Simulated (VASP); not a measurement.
Ba, 1 atom in the cell. It takes space group Pm-3m (No. 221, cubic). Conventional cell: a = 4.015 Å, b = 4.015 Å, c = 4.015 Å, α = 90.00°, β = 90.00°, γ = 90.00°. Ba (site symmetry m-3m) has 6 Ba at 4.01 Å within 5.3 Å. This isn't the form of Ba at room conditions, which is bcc.

```yaml
Program: VASP 6.6.1
Task: single point
Functional: PBE
Dispersion: D3(BJ)
Potentials_or_basis: VASP PAW PBE potentials, release 64 (Ba_sv)
Cutoff: 500 eV
k_mesh: 13 × 13 × 13
Occupations: fermi-dirac, width 0.05 eV
Spin: no spin polarisation
Dipole_correction: no
Further_INCAR_settings: ALGO = Normal; EDIFF = 1e-06; NBANDS = 11
```

Potentials or basis: VASP PAW PBE potentials, release 64 (Ba_sv).

The run is started by

```bash
$ cat potpaw_PBE.64/Ba_sv/POTCAR > POTCAR
$ mpirun -np 1 vasp_std > vasp.out
```

Hardware: 1 thread of Intel(R) Xeon(R) Processor (Emerald Rapids), on a shared host.

Question: How long does it take, and how much memory?

Answer: It took 37 s on 1 thread of Intel(R) Xeon(R) Processor (Emerald Rapids) (shared host), peak memory 0.21 GiB. Counts: scf iterations 10, k points 84.
